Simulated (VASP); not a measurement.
# SiO2 (P3_221) in VASP: relaxation of the atoms with PBE

Aim: the relaxation of the atoms of SiO2 with PBE.

Program: VASP 6.6.1. These are calculated values, not measurements. Logs are shortened: lines on timing, memory, paths and dates and some standing lists are left out, and cuts for length are marked.

## Step 1: The cell of the first run

It takes space group P3_221 (No. 154, trigonal). The conventional cell has a = 5.021 Å, b = 5.021 Å, c = 5.509 Å, α = 90.00°, β = 90.00°, γ = 120.00°. Si (site symmetry 2) has 4 O at 1.63 Å within 2.2 Å. Within 2.2 Å of Si (site symmetry 2) lie 4 O at 1.63 Å. O (site symmetry 1) has 2 Si at 1.63 Å within 2.2 Å. Within 2.2 Å of O (site symmetry 1) lie 2 Si at 1.63 Å. Within 2.2 Å of O (site symmetry 1) lie 2 Si at 1.63 Å.

## Step 2: Relaxation of the atoms, PBE

Input file INCAR:

```
  ALGO = Normal
  EDIFF = 1E-7
  EDIFFG = -0.03
  ENCUT = 520
  GGA = PE
  GGA_COMPAT = F
  IBRION = 2
  ISIF = 2
  ISMEAR = 0
  ISYM = 0
  LASPH = T
  LCHARG = F
  LREAL = F
  LWAVE = F
  NELM = 120
  NELMIN = 4
  NSW = 100
  PREC = Accurate
  SIGMA = 0.01
```

Input file KPOINTS:

```
Automatic mesh
0
Gamma
  1 1 2
  0.25 0.25 0.25
```

Input file POSCAR:

```
SiO2
1.0
   -2.5104095500      4.3481568900      5.5092742700
    5.0208191100      0.0000000000      5.5092742700
    2.5104095550      4.3481568950      0.0000000000
Si O
6 12
Direct
    0.4049040100      0.9284293300      0.0715706700
    0.9049040100      0.4284293300      0.5715706700
    0.0000000000      0.0000000000      0.5235253200
    0.5000000000      0.5000000000      0.0235253200
    0.0950959900      0.5715706700      0.9049040100
    0.5950959900      0.0715706700      0.4049040100
    0.0622037900      0.4766466900      0.6819334300
    0.5622037900      0.9766466900      0.1819334300
    0.0640232900      0.8081605200      0.7773965900
    0.5640232900      0.3081605200      0.2773965900
    0.1820486300      0.0234685100      0.2323942700
    0.6820486300      0.5234685100      0.7323942700
    0.3179513700      0.4765314900      0.9379114100
    0.8179513700      0.9765314900      0.4379114100
    0.4359767100      0.6918394800      0.1495804000
    0.9359767100      0.1918394800      0.6495804000
    0.4377962100      0.0233533100      0.7207839100
    0.9377962100      0.5233533100      0.2207839100
```

Potentials or basis: VASP PAW PBE potentials, release 64 (Si, O).

Run with:

```bash
> cat potpaw_PBE.64/Si/POTCAR potpaw_PBE.64/O/POTCAR > POTCAR
> mpirun -np 1 vasp_std > vasp.out
```

OUTCAR:

```text
EDIFF = 1E-7
   EDIFFG = -0.03
   ENCUT = 520
   GGA = PE
   IBRION = 2
   ISIF = 2
   ISMEAR = 0
   ISYM = 0
   LASPH = T
   LREAL = F
   NELM = 120
   NELMIN = 4
   NSW = 100
   PREC = Accurate

 ion  position               nearest neighbor table
   1  0.405  0.928  0.072-  17 1.63  11 1.63   8 1.63  15 1.63   6 3.12   6 3.12   3 3.12   4 3.12

   2  0.905  0.428  0.572-  18 1.63  12 1.63   7 1.63  16 1.63   5 3.12   5 3.12   4 3.12   3 3.12

   3  0.000  0.000  0.524-   9 1.63  16 1.63  14 1.63  11 1.63   6 3.12   1 3.12   5 3.12   2 3.12

   4  0.500  0.500  0.024-  10 1.63  15 1.63  13 1.63  12 1.63   5 3.12   2 3.12   6 3.12   1 3.12

   5  0.095  0.572  0.905-   7 1.63  13 1.63  18 1.63   9 1.63   2 3.12   2 3.12   4 3.12   3 3.12

   6  0.595  0.072  0.405-   8 1.63  14 1.63  17 1.63  10 1.63   1 3.12   1 3.12   3 3.12   4 3.12

   7  0.062  0.477  0.682-   5 1.63   2 1.63
   8  0.562  0.977  0.182-   6 1.63   1 1.63
   9  0.064  0.808  0.777-   3 1.63   5 1.63
  10  0.564  0.308  0.277-   4 1.63   6 1.63
  11  0.182  0.023  0.232-   1 1.63   3 1.63
  12  0.682  0.523  0.732-   2 1.63   4 1.63
  13  0.318  0.477  0.938-   5 1.63   4 1.63
  14  0.818  0.977  0.438-   6 1.63   3 1.63
  15  0.436  0.692  0.150-   4 1.63   1 1.63
  16  0.936  0.192  0.650-   3 1.63   2 1.63
  17  0.438  0.023  0.721-   1 1.63   6 1.63
  18  0.938  0.523  0.221-   2 1.63   5 1.63

IMPORTANT INFORMATION: All symmetrisations will be switched off!
NOSYMM: (Re-)initialisation of all symmetry stuff for point group C_1.

----------------------------------------------------------------------------------------

                                     Primitive cell

  volume of cell :     240.5493

  direct lattice vectors                    reciprocal lattice vectors
    -2.510409550  4.348156890  5.509274270    -0.099585344  0.057495625  0.090756055
     5.020819110  0.000000000  5.509274270     0.099585344 -0.057495625  0.090756055
     2.510409555  4.348156895  0.000000000     0.099585344  0.172486876 -0.090756055

  length of vectors
     7.453906857  7.453906863  5.020819108     0.146491124  0.146491124  0.218873536

  position of ions in fractional coordinates (direct lattice)
     0.404904010  0.928429330  0.071570670
     0.904904010  0.428429330  0.571570670
     0.000000000  0.000000000  0.523525320
     0.500000000  0.500000000  0.023525320
     0.095095990  0.571570670  0.904904010
     0.595095990  0.071570670  0.404904010
[... 10 lines left out ...]
     0.437796210  0.023353310  0.720783910
     0.937796210  0.523353310  0.220783910

  ion indices of the primitive-cell ions
   primitive index   ion index
                 1           1
                 2           2
                 3           3
                 4           4
                 5           5
                 6           6
[... 10 lines left out ...]
                17          17
                18          18

----------------------------------------------------------------------------------------

 KPOINTS: Automatic mesh

Automatic generation of k-mesh.
 Grid dimensions read from file:
 generate k-points for:    1    1    2

 Generating k-lattice:

  Cartesian coordinates                     Fractional coordinates (reciprocal lattice)
    -0.099585344  0.057495625  0.090756055     1.000000000  0.000000000  0.000000000
     0.099585344 -0.057495625  0.090756055     0.000000000  1.000000000  0.000000000
     0.049792672  0.086243438 -0.045378028     0.000000000  0.000000000  0.500000000

  Length of vectors
     0.146491124  0.146491124  0.109436768

  Shift w.r.t. Gamma in fractional coordinates (k-lattice)
     0.250000000  0.250000000  0.250000000

 -----------------------------------------------------------------------------
|                                                                             |
|           W    W    AA    RRRRR   N    N  II  N    N   GGGG   !!!           |
|           W    W   A  A   R    R  NN   N  II  NN   N  G    G  !!!           |
|           W    W  A    A  R    R  N N  N  II  N N  N  G       !!!           |
|           W WW W  AAAAAA  RRRRR   N  N N  II  N  N N  G  GGG   !            |
|           WW  WW  A    A  R   R   N   NN  II  N   NN  G    G                |
|           W    W  A    A  R    R  N    N  II  N    N   GGGG   !!!           |
|                                                                             |
|     Your reciprocal lattice and k-lattice belong to different lattice       |
|     classes:                                                                |
|                                                                             |
|        The reciprocal lattice is face-centered orthorhombic,                |
|        whereas your k-lattice is base-centered monoclinic.                  |
|                                                                             |
|     Results are often still useful ...                                      |
|                                                                             |
 -----------------------------------------------------------------------------

 WARNING: IBZKPT: internal override: KBLOWUP is changed to .FALSE.
      ... skipping the blow-up phase ...

 Subroutine IBZKPT returns following result:
 ===========================================

 Found      2 irreducible k-points:

 Following reciprocal coordinates:
            Coordinates               Weight
  0.250000  0.250000  0.125000      1.000000
  0.250000  0.250000 -0.375000      1.000000
   k-points           NKPTS =      2   k-points in BZ     NKDIM =      2   number of bands    NBANDS=     58
   number of dos      NEDOS =    301   number of ions     NIONS =     18
   total plane-waves  NPLWV = 125440
   dimension x,y,z NGX =    56 NGY =   56 NGZ =   40
   dimension x,y,z NGXF=   112 NGYF=  112 NGZF=   80
   ions per type =               6  12
   NGX,Y,Z   is equivalent  to a cutoff of  12.49, 12.49, 13.24 a.u.
   NGXF,Y,Z  is equivalent  to a cutoff of  24.98, 24.98, 26.49 a.u.
 SYSTEM =  unknown system
   PREC   = accura    normal or accurate (medium, high low for compatibility)
   ISTART =      0    job   : 0-new  1-cont  2-samecut
   ICHARG =      2    charge: 1-file 2-atom 10-const
   ISPIN  =      1    spin polarized calculation?
   LNONCOLLINEAR =      F non collinear calculations
   LSORBIT =      F    spin-orbit coupling
   LASPH  =      T    aspherical Exc in radial PAW
   ENCUT  =  520.0 eV  38.22 Ry    6.18 a.u.  13.86 13.86  9.34*2*pi/ulx,y,z
   NELM   =    120;   NELMIN=  4; NELMDL= -5     # of ELM steps
   EDIFF  = 0.1E-06   stopping-criterion for ELM
   LREAL  =      F    real-space projection
   EDIFFG = -.3E-01   stopping-criterion for IOM
   NSW    =    100    number of steps for IOM
   IBRION =      2    ionic relax: 0-MD 1-quasi-New 2-CG
   NFREE  =      1    steps in history (QN), initial steepest desc. (CG)
   ISIF   =      2    stress and relaxation
   ISYM   =      0    0-nonsym 1-usesym 2-fastsym
   POTIM  = 0.5000    time-step for ionic-motion
   TEBEG  =    0.0;   TEEND  =   0.0 temperature during run
   PSTRESS=    0.0 pullay stress
   NELECT =      96.0000    total number of electrons
   NUPDOWN=      -1.0000    fix difference up-down
   EMIN   =  10.00;   EMAX   =-10.00  energy-range for DOS
   EFERMI =   0.00;   METHOD = LEGACY
   ISMEAR =     0;   SIGMA  =   0.01  broadening in eV -4-tet -1-fermi 0-gaus
   EFERMI_NEDOS =   21; number of points for ismear=-14 and -15
   IALGO  =     38    algorithm
   IMIX   =      4    mixing-type and parameters
     AMIX     =   0.40;   BMIX     =  1.00
     AMIX_MAG =   1.60;   BMIX_MAG =  1.00
  volume/ion in A,a.u.               =      13.36        90.18
  Fermi-wavevector in a.u.,A,eV,Ry     =   1.205306  2.277697 19.766022  1.452762
  Thomas-Fermi vector in A             =   2.341006
   LORBIT       =      0    0 simple, 1 ext, 2 COOP (PROOUT), +10 PAW based schemes
   GGA     = PE    functional components
   LHFCALC =     F    Hartree Fock is set to
   AEXX    =    0.0000 exact exchange contribution
   IVDW    =     0    specifies the selected vdW correction
   LEPSILON=     F    determine dielectric tensor
   LRPA    =     F    only Hartree local field effects (RPA)
 conjugate gradient relaxation of ions
 non-spin polarized calculation
 Gauss-broadening in eV      SIGMA  =   0.01
  energy-cutoff  :      520.00
  volume of cell :      240.55
 maximum number of plane-waves:      6482
 NGX is ok and might be reduce to    56
   NGX = 27   NGY = 27   NGZ = 19

 number of electron      96.0000013 magnetization

 Free energy of the ion-electron system (eV)
  ---------------------------------------------------
  ext. energy  EPLUGINS =         0.00000000
  ---------------------------------------------------
  free energy    TOTEN  =      -142.28674780 eV

  energy without entropy =     -142.28674780  energy(sigma->0) =     -142.28674780

 E-fermi :   0.7143     XC(G=0):  -8.8981

 val. band max:        0.6199587004   @ k =   0.2500   0.2500  -0.3750
 cond. band min:       6.8059153715   @ k =   0.2500   0.2500   0.1250
 fundamental gap:      6.1859566711
 Fermi energy:         0.7142725615

 k-point     1 :       0.2500    0.2500    0.1250
  band No.  band energies     occupation
      1     -18.5139      2.00000
      2     -18.1051      2.00000
      3     -17.6843      2.00000
      4     -17.5670      2.00000
      5     -17.2230      2.00000
      6     -16.8594      2.00000
[... 50 lines left out ...]
     57      10.3830      0.00000
     58      10.8458      0.00000

 k-point     2 :       0.2500    0.2500   -0.3750
  band No.  band energies     occupation
      1     -18.1376      2.00000
      2     -17.9928      2.00000
      3     -17.8691      2.00000
      4     -17.8564      2.00000
      5     -17.1685      2.00000
      6     -16.9792      2.00000
[... 50 lines left out ...]
     57      10.5153      0.00000
     58      10.7663      0.00000

------------------------ aborting loop because EDIFF is reached ----------------------------------------

  FORCE on cell =-STRESS in cart. coord.  units (eV):
  Direction    XX          YY          ZZ          XY          YZ          ZX
  --------------------------------------------------------------------------------------
  -------------------------------------------------------------------------------------
  Total        0.0325481      0.0575006      0.0856847      0.0020531     -0.0086597      0.0230641
  in kB        0.2167863      0.3829826      0.5707022      0.0136746     -0.0576781      0.1536184
  external PRESSURE =       0.3901570 kB  Pullay stress =       0.0000000 kB

 VOLUME and BASIS-vectors are now :
 -----------------------------------------------------------------------------
  energy-cutoff  :      520.00
  volume of cell :      240.55
      direct lattice vectors                 reciprocal lattice vectors
    -2.510409550  4.348156890  5.509274270    -0.099585344  0.057495625  0.090756055
     5.020819110  0.000000000  5.509274270     0.099585344 -0.057495625  0.090756055
     2.510409555  4.348156895  0.000000000     0.099585344  0.172486876 -0.090756055

 POSITION                                       TOTAL-FORCE (eV/Angst)
 -----------------------------------------------------------------------------------
      3.82467      2.07179      7.34570         0.008314     -0.011827      0.002986
      1.31426      6.41994      7.34570         0.008316     -0.011810      0.002985
      1.31426      2.27637      0.00000         0.005811      0.010135     -0.000794
      1.31426      2.27637      5.50927         0.005811      0.010142     -0.000791
      4.90270      4.34816      3.67285        -0.011803      0.001382     -0.002211
     -0.11812      4.34816      3.67285        -0.011795      0.001392     -0.002208
[... 10 lines left out ...]
      0.82767      5.03769      2.54060        -0.011585      0.011223      0.008736
      0.82767      5.03769      8.04987        -0.011616      0.011253      0.008753
 -----------------------------------------------------------------------------------
    total drift:                               -0.000045     -0.000585      0.000093

  FREE ENERGIE OF THE ION-ELECTRON SYSTEM (eV)
  ---------------------------------------------------
  free  energy   TOTEN  =      -142.2867477961 eV

  energy  without entropy=     -142.2867477961  energy(sigma->0) =     -142.28674780

 reached required accuracy - stopping structural energy minimisation
```

It took 77 s on 1 thread of Oxide Virtual Turin-like, shared host; peak memory 0.31 GiB.

Results:

```yaml
Free_energy: -142.2867 eV
Pressure_after_relaxing: 0.0 GPa
Largest_force_after_relaxing: 0.018 eV/Å
Band_gap_on_the_k_mesh: 6.19 eV
```

Forces in eV/Å, atoms in the order of the input:
```
Si   0.008 -0.012  0.003
Si   0.008 -0.012  0.003
Si   0.006  0.010 -0.001
Si   0.006  0.010 -0.001
Si  -0.012  0.001 -0.002
Si  -0.012  0.001 -0.002
O    0.014 -0.006 -0.007
O    0.014 -0.006 -0.007
O   -0.010 -0.010 -0.002
O   -0.010 -0.010 -0.002
O   -0.004  0.016 -0.004
O   -0.004  0.016 -0.004
O    0.012  0.005  0.005
O    0.012  0.005  0.005
O   -0.003 -0.016  0.000
O   -0.003 -0.016  0.000
O   -0.012  0.011  0.009
O   -0.012  0.011  0.009
```

Final structure:
```yaml
crystal:
  lattice:
    - [-2.51041, 4.34816, 5.50927]
    - [5.02082, 0.00000, 5.50927]
    - [2.51041, 4.34816, 0.00000]
  atoms:
    - { symbol: Si, position: [0.40490, 0.92843, 0.07157] }
    - { symbol: Si, position: [0.90490, 0.42843, 0.57157] }
    - { symbol: Si, position: [0.00000, 0.00000, 0.52353] }
    - { symbol: Si, position: [0.50000, 0.50000, 0.02353] }
    - { symbol: Si, position: [0.09510, 0.57157, 0.90490] }
    - { symbol: Si, position: [0.59510, 0.07157, 0.40490] }
    - { symbol: O, position: [0.06220, 0.47665, 0.68193] }
    - { symbol: O, position: [0.56220, 0.97665, 0.18193] }
    - { symbol: O, position: [0.06402, 0.80816, 0.77740] }
    - { symbol: O, position: [0.56402, 0.30816, 0.27740] }
    - { symbol: O, position: [0.18205, 0.02347, 0.23239] }
    - { symbol: O, position: [0.68205, 0.52347, 0.73239] }
    - { symbol: O, position: [0.31795, 0.47653, 0.93791] }
    - { symbol: O, position: [0.81795, 0.97653, 0.43791] }
    - { symbol: O, position: [0.43598, 0.69184, 0.14958] }
    - { symbol: O, position: [0.93598, 0.19184, 0.64958] }
    - { symbol: O, position: [0.43780, 0.02335, 0.72078] }
    - { symbol: O, position: [0.93780, 0.52335, 0.22078] }
```

Caveat: the relaxation stopped at its first step, so nothing moved; a shifted mesh leaves out Γ, where band edges can lie.
